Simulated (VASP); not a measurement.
Wanted: the native input for a VASP 6.6.1 run.

| Quantity | Value |
| --- | --- |
| Task | single point |
| Functional | PBE |
| Potentials or basis | VASP PAW PBE potentials, release 64 (Ta_pv, N, W_sv) |
| Cutoff | 520 eV |
| k mesh | 8 × 8 × 1 |
| Occupations | methfessel-paxton, width 0.1 eV |
| Spin | no spin polarisation |
| Dipole correction | yes |
| Further INCAR settings | ALGO = Normal; EDIFF = 1e-06; NBANDS = 90; NELMDL = -8 |

The structure of Ta3W2N3 (an interface model) lies in POSCAR:

```
Ta3W2N3
1.0
    3.1228099925      0.0000000000      0.0000000000
    0.0000000000      3.1228099925      0.0000000000
    0.0000000000      0.0000000000     30.3010716380
Ta N W
6 6 4
Direct
    0.0000000000      0.0000000000      0.1980127987
    0.5000000000      0.5000000000      0.2742758953
    1.0000000000      1.0000000000      0.3415751394
    0.5000000000      0.5000000000      0.4248866733
    1.0000000000      1.0000000000      0.4899306120
    0.5000000000      0.5000000000      0.5749937653
    0.5000000000      0.5000000000      0.1980127987
    0.0000000000      1.0000000000      0.2653656464
    0.5000000000      0.5000000000      0.3507009932
    0.0000000000      1.0000000000      0.4140037029
    0.5000000000      0.5000000000      0.5002180610
    0.0000000000      0.0000000000      0.5637166038
    0.0000000000      0.0000000000      0.6357938817
    0.5000000000      0.5000000000      0.6872062020
    1.0000000000      0.0000000000      0.7423668991
    0.5000000000      0.5000000000      0.7905387615
```

One way to write it, as run:

INCAR

```
ALGO     = Normal         # electronic algorithm
DIPOL    = 0.5 0.5 0.466
EDIFF    = 1E-6           # SCF threshold, eV
ENCUT    = 520            # plane-wave cutoff, eV
GGA      = PE             # functional
GGA_COMPAT= F            
IDIPOL   = 3            
ISIF     = 2              # what is computed and relaxed
ISMEAR   = 1              # smearing method
LASPH    = T              # aspherical terms in the spheres
LCHARG   = T              # write CHGCAR
LDIPOL   = T            
LELF     = T              # ELF
LREAL    = F              # projectors in reciprocal space
LVACPOTAV= T            
LVHAR    = T            
LWAVE    = F              # write WAVECAR
NBANDS   = 90             # bands
NELM     = 120            # most SCF steps
NELMDL   = -8           
PREC     = Accurate       # precision mode
SIGMA    = 0.1            # smearing width, eV
```

KPOINTS

```
k-points
0
Gamma
  8 8 1
```

Potentials or basis: VASP PAW PBE potentials, release 64 (Ta_pv, N, W_sv).

Command:

```console
$ cat potpaw_PBE.64/Ta_pv/POTCAR potpaw_PBE.64/N/POTCAR potpaw_PBE.64/W_sv/POTCAR > POTCAR
$ mpirun -np 1 vasp_std > vasp.out
```

Results of the run:

```json
{
 "Largest force": "0.543 eV/Å",
 "Band gap on the k mesh": "zero (bands 76 and 77 overlap by 1.29 eV)"
}
```

Caveat: spin-orbit coupling is left out, which moves the levels of the heavy elements.

It took 45 min on 1 thread of Oxide Virtual Turin-like Processor (shared host), peak memory 0.54 GiB.
